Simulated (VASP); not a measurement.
# SiO2 (P4_12_12) in VASP: relaxation of the atoms with r2SCAN

Aim: the relaxation of the atoms of SiO2 with r2SCAN.

Everything below comes from runs of VASP 6.6.1. Logs are shortened: lines on timing, memory, paths and dates and some standing lists are left out, and cuts for length are marked.

### 1 The cell of the first run

It takes space group P4_12_12 (No. 92, tetragonal). The conventional cell has a = 4.982 Å, b = 4.982 Å, c = 6.963 Å, α = 90.00°, β = 90.00°, γ = 90.00°. Within 2.1 Å of Si (site symmetry 2) lie 4 O at 1.60 to 1.61 Å. O (site symmetry 1) has 2 Si at 1.60 to 1.61 Å within 2.1 Å.

### 2 Relaxation of the atoms, r2SCAN

POSCAR reads:

```
SiO2
1.0
    4.9820000000      0.0000000000      0.0000000000
    0.0000000000      4.9820000000      0.0000000000
    0.0000000000      0.0000000000      6.9630000000
Si O
4 8
Direct
    0.2989700000      0.2989700000      0.0000000000
    0.2010300000      0.7989700000      0.2500000000
    0.7010300000      0.7010300000      0.5000000000
    0.7989700000      0.2010300000      0.7500000000
    0.2398900000      0.1034700000      0.1781300000
    0.3965300000      0.7398900000      0.4281300000
    0.7601100000      0.8965300000      0.6781300000
    0.6034700000      0.2601100000      0.9281300000
    0.7398900000      0.3965300000      0.5718700000
    0.8965300000      0.7601100000      0.3218700000
    0.2601100000      0.6034700000      0.0718700000
    0.1034700000      0.2398900000      0.8218700000
```

INCAR.step1 reads:

```
SYSTEM = SiO2
PREC     = Accurate       ! precision mode
ENCUT    = 520            ! plane-wave cutoff, eV
ISMEAR   = -1             ! smearing method
SIGMA    = 0.01           ! smearing width, eV
LREAL    = .FALSE.        ! projectors in reciprocal space
LASPH    = .TRUE.         ! aspherical terms in the spheres
NELM     = 100            ! most SCF steps
GGA      = PE             ! functional
ALGO     = Normal         ! electronic algorithm
EDIFF    = 1E-4           ! SCF threshold, eV
LWAVE    = .TRUE.         ! write WAVECAR
LCHARG   = .FALSE.        ! write CHGCAR
KPAR     = 4
```

INCAR.step2 reads:

```
SYSTEM = SiO2
PREC     = Accurate       ! precision mode
ENCUT    = 520            ! plane-wave cutoff, eV
EDIFF    = 1E-6           ! SCF threshold, eV
ISMEAR   = -1             ! smearing method
SIGMA    = 0.01           ! smearing width, eV
LREAL    = .FALSE.        ! projectors in reciprocal space
LASPH    = .TRUE.         ! aspherical terms in the spheres
NELM     = 100            ! most SCF steps
ALGO     = Normal         ! electronic algorithm
ISIF     = 2              ! what is computed and relaxed
LWAVE    = .FALSE.        ! write WAVECAR
LCHARG   = .FALSE.        ! write CHGCAR
METAGGA  = R2SCAN         ! meta-GGA
LMIXTAU  = .TRUE.       
IBRION   = 2              ! ionic algorithm
NSW      = 80             ! ionic steps
EDIFFG   = -0.02          ! ionic threshold
ISTART   = 1            
KPAR     = 4
```

KPOINTS reads:

```
Automatic mesh
0
G
  6 6 4
  0 0 0
```

Potentials or basis: VASP PAW PBE potentials, release 64 (Si, O).

Started as:

```bash
$ cat potpaw_PBE.64/Si/POTCAR potpaw_PBE.64/O/POTCAR > POTCAR
$ cp INCAR.step1 INCAR
$ mpirun -np 4 vasp_std > vasp.out
$ cp INCAR.step2 INCAR
$ mpirun -np 4 vasp_std > vasp.out
```

OUTCAR:

```text
SYSTEM = SiO2
   PREC = Accurate
   ENCUT = 520
   EDIFF = 1E-6
   ISMEAR = -1
   LREAL = .FALSE.
   LASPH = .TRUE.
   NELM = 100
   ISIF = 2
   METAGGA = R2SCAN
   IBRION = 2
   NSW = 80
   EDIFFG = -0.02
   ISTART = 1

 ion  position               nearest neighbor table
   1  0.299  0.299  0.000-   5 1.60  12 1.60  11 1.61   8 1.61   2 3.08   4 3.08   2 3.08   4 3.08

   2  0.201  0.799  0.250-   6 1.60  11 1.60  10 1.61   5 1.61   1 3.08   3 3.08   1 3.08   3 3.08

   3  0.701  0.701  0.500-   7 1.60  10 1.60   9 1.61   6 1.61   2 3.08   4 3.08   4 3.08   2 3.08

   4  0.799  0.201  0.750-   8 1.60   9 1.60   7 1.61  12 1.61   1 3.08   3 3.08   3 3.08   1 3.08

   5  0.240  0.103  0.178-   1 1.60   2 1.61
   6  0.397  0.740  0.428-   2 1.60   3 1.61
   7  0.760  0.897  0.678-   3 1.60   4 1.61
   8  0.603  0.260  0.928-   4 1.60   1 1.61
   9  0.740  0.397  0.572-   4 1.60   3 1.61
  10  0.897  0.760  0.322-   3 1.60   2 1.61
  11  0.260  0.603  0.072-   2 1.60   1 1.61
  12  0.103  0.240  0.822-   1 1.60   4 1.61

  LATTYP: Found a simple tetragonal cell.
 ALAT       =     4.9820000000
 C/A-ratio  =     1.3976314733

  Lattice vectors:

 A1 = (   4.9820000000,   0.0000000000,   0.0000000000)
 A2 = (   0.0000000000,   4.9820000000,   0.0000000000)
 A3 = (   0.0000000000,   0.0000000000,   6.9630000000)

Analysis of symmetry for initial positions (statically):
=====================================================================
 Subroutine PRICEL returns:
 Original cell was already a primitive cell.

 Routine SETGRP: Setting up the symmetry group for a
 simple tetragonal supercell.

 Subroutine GETGRP returns: Found  8 space group operations
 (whereof  2 operations were pure point group operations)
 out of a pool of 16 trial point group operations.

The static configuration has the point symmetry C_2 .
 The point group associated with its full space group is D_4 .

Analysis of symmetry for dynamics (positions and initial velocities):
=====================================================================
 Subroutine PRICEL returns:
 Original cell was already a primitive cell.

 Routine SETGRP: Setting up the symmetry group for a
 simple tetragonal supercell.

 Subroutine GETGRP returns: Found  8 space group operations
 (whereof  2 operations were pure point group operations)
 out of a pool of 16 trial point group operations.

The dynamic configuration has the point symmetry C_2 .
 The point group associated with its full space group is D_4 .

[... 120 lines left out ...]
   EDIFFG = -.2E-01   stopping-criterion for IOM
   NSW    =     80    number of steps for IOM
   IBRION =      2    ionic relax: 0-MD 1-quasi-New 2-CG
   NFREE  =      1    steps in history (QN), initial steepest desc. (CG)
   ISIF   =      2    stress and relaxation
   ISYM   =      2    0-nonsym 1-usesym 2-fastsym
   POTIM  = 0.5000    time-step for ionic-motion
   TEBEG  =    0.0;   TEEND  =   0.0 temperature during run
   PSTRESS=    0.0 pullay stress
   NELECT =      64.0000    total number of electrons
   NUPDOWN=      -1.0000    fix difference up-down
   EMIN   =  10.00;   EMAX   =-10.00  energy-range for DOS
   EFERMI =   0.00;   METHOD = LEGACY
   ISMEAR =    -1;   SIGMA  =   0.01  broadening in eV -4-tet -1-fermi 0-gaus
   EFERMI_NEDOS =   21; number of points for ismear=-14 and -15
   IALGO  =     38    algorithm
   IMIX   =      4    mixing-type and parameters
     AMIX     =   0.40;   BMIX     =  1.00
     AMIX_MAG =   1.60;   BMIX_MAG =  1.00
  volume/ion in A,a.u.               =      14.40        97.19
  Fermi-wavevector in a.u.,A,eV,Ry     =   1.175620  2.221599 18.804365  1.382082
  Thomas-Fermi vector in A             =   2.311997
   LORBIT       =      0    0 simple, 1 ext, 2 COOP (PROOUT), +10 PAW based schemes
   METAGGA = R2SCAN    functional components
   LHFCALC =     F    Hartree Fock is set to
   AEXX    =    0.0000 exact exchange contribution
   IVDW    =     0    specifies the selected vdW correction
   LEPSILON=     F    determine dielectric tensor
   LRPA    =     F    only Hartree local field effects (RPA)
 conjugate gradient relaxation of ions
 non-spin polarized calculation
  energy-cutoff  :      520.00
  volume of cell :      172.82
 maximum number of plane-waves:      4690
 NGX is ok and might be reduce to    40

--------------------------------------- Ionic step        1  -------------------------------------------

 number of electron      63.9999998 magnetization

 Free energy of the ion-electron system (eV)
  ---------------------------------------------------
  ext. energy  EPLUGINS =         0.00000000
  ---------------------------------------------------
  free energy    TOTEN  =      -119.15204479 eV

  energy without entropy =     -119.15204479  energy(sigma->0) =     -119.15204479

------------------------ aborting loop because EDIFF is reached ----------------------------------------

  FORCE on cell =-STRESS in cart. coord.  units (eV):
  Direction    XX          YY          ZZ          XY          YZ          ZX
  --------------------------------------------------------------------------------------
  -------------------------------------------------------------------------------------
  Total        1.9240294      1.9240294      2.3302215      0.0000000      0.0000000      0.0000000
  in kB       17.8368620     17.8368620     21.6024967      0.0000000      0.0000000      0.0000000
  external PRESSURE =      19.0920736 kB  Pullay stress =       0.0000000 kB
[... 309 lines left out ...]
--------------------------------------- Ionic step        8  -------------------------------------------

 number of electron      63.9999973 magnetization

 Free energy of the ion-electron system (eV)
  ---------------------------------------------------
  ext. energy  EPLUGINS =         0.00000000
  ---------------------------------------------------
  free energy    TOTEN  =      -119.16592038 eV

  energy without entropy =     -119.16592038  energy(sigma->0) =     -119.16592038

 E-fermi :  -0.1395     XC(G=0):  -8.8412

 val. band max:       -0.3659425931   @ k =   0.0000   0.0000   0.0000
 cond. band min:       5.9714441398   @ k =   0.0000   0.0000   0.0000
 fundamental gap:      6.3373867329
 Fermi energy:        -0.1395065107

 k-point     1 :       0.0000    0.0000    0.0000
  band No.  band energies     occupation
      1     -20.7996      2.00000
      2     -19.9065      2.00000
      3     -19.9065      2.00000
      4     -18.7812      2.00000
      5     -18.7206      2.00000
      6     -18.7164      2.00000
[... 997 lines left out ...]
     38       9.6996      0.00000
     39      10.7929      0.00000

 [... further k-points ...]
[... 5 lines left out ...]
  --------------------------------------------------------------------------------------
  -------------------------------------------------------------------------------------
  Total        0.0871440      0.0871440     -0.2302760      0.0000000      0.0000000      0.0000000
  in kB        0.8078752      0.8078752     -2.1347914      0.0000000      0.0000000      0.0000000
  external PRESSURE =      -0.1730136 kB  Pullay stress =       0.0000000 kB
[... 27 lines left out ...]
  FREE ENERGIE OF THE ION-ELECTRON SYSTEM (eV)
  ---------------------------------------------------
  free  energy   TOTEN  =      -119.1659203822 eV

  energy  without entropy=     -119.1659203822  energy(sigma->0) =     -119.16592038

 reached required accuracy - stopping structural energy minimisation
```

OSZICAR.step1:

```text
N       E                     dE             d eps       ncg     rms          rms(c)
DAV:   1     0.449863096084E+03    0.44986E+03   -0.33323E+04  2340   0.149E+03
DAV:   2    -0.726033829530E+02   -0.52247E+03   -0.50947E+03  3010   0.344E+02
DAV:   3    -0.107435879891E+03   -0.34832E+02   -0.34718E+02  2760   0.995E+01
DAV:   4    -0.107967245552E+03   -0.53137E+00   -0.53046E+00  2784   0.132E+01
DAV:   5    -0.107979309487E+03   -0.12064E-01   -0.12060E-01  2704   0.192E+00    0.300E+01
DAV:   6    -0.947999609302E+02    0.13179E+02   -0.57852E+01  2704   0.368E+01    0.139E+01
DAV:   7    -0.947991890546E+02    0.77188E-03   -0.15795E+00  2993   0.560E+00    0.523E+00
DAV:   8    -0.947879936075E+02    0.11195E-01   -0.90333E-02  2746   0.199E+00    0.190E+00
DAV:   9    -0.947995822462E+02   -0.11589E-01   -0.39484E-02  2753   0.127E+00    0.376E-01
DAV:  10    -0.948022101521E+02   -0.26279E-02   -0.46232E-03  2746   0.360E-01    0.111E-01
DAV:  11    -0.948021447247E+02    0.65427E-04   -0.12984E-03  2746   0.193E-01    0.164E-02
DAV:  12    -0.948021558413E+02   -0.11117E-04   -0.30795E-05  1793   0.333E-02
   1 F= -.94802156E+02 E0= -.94802156E+02  d E =-.907837E-11
```

Wall time 11 min (4 MPI ranks of Intel Xeon 6975P-C (Granite Rapids), shared host); peak memory 0.39 GiB.

Results:

```yaml
Free_energy: -119.1659 eV
Energy_gained_by_relaxing: 1.2 meV/atom
Ionic_steps: 8
Pressure_after_relaxing: 0.0 GPa
Largest_force_after_relaxing: 0.014 eV/Å
Band_gap_on_the_k_mesh: 6.34 eV
```

Forces on the atoms (eV/Å):
```
Si   0.002  0.002  0.000
Si  -0.002  0.002  0.000
Si  -0.002 -0.002  0.000
Si   0.002 -0.002  0.000
O   -0.005 -0.010  0.008
O    0.010 -0.005  0.008
O    0.005  0.010  0.008
O   -0.010  0.005  0.008
O   -0.005  0.010 -0.008
O    0.010  0.005 -0.008
O    0.005 -0.010 -0.008
O   -0.010 -0.005 -0.008
```

Stress tensor (GPa, compression positive):
```
 0.08  0.00  0.00
 0.00  0.08  0.00
 0.00  0.00 -0.21
```

The path:
```
step  energy change (eV)  largest force (eV/Å)  pressure (GPa)
   1              0.0000                0.1993            1.91
   2              0.0114                0.5191            1.48
   3             -0.0032                0.1231            1.75
   4             -0.0076                0.0883            1.29
   5             -0.0115                0.0631            0.40
   6             -0.0116                0.0721            0.25
   7             -0.0133                0.0422            0.13
   8             -0.0139                0.0137           -0.02
```

Final structure:
```
CELL_PARAMETERS angstrom
4.98200 0.00000 0.00000
0.00000 4.98200 0.00000
0.00000 0.00000 6.96300
ATOMIC_POSITIONS crystal
Si 0.30176 0.30176 0.00000
Si 0.19824 0.80176 0.25000
Si 0.69824 0.69824 0.50000
Si 0.80176 0.19824 0.75000
O 0.23874 0.10755 0.17988
O 0.39245 0.73874 0.42988
O 0.76126 0.89245 0.67988
O 0.60755 0.26126 0.92988
O 0.73874 0.39245 0.57012
O 0.89245 0.76126 0.32012
O 0.26126 0.60755 0.07012
O 0.10755 0.23874 0.82012
```

Caveat: the PAW data sets were made with another functional, which shifts forces and pressure a little. A k mesh can miss the band edges.
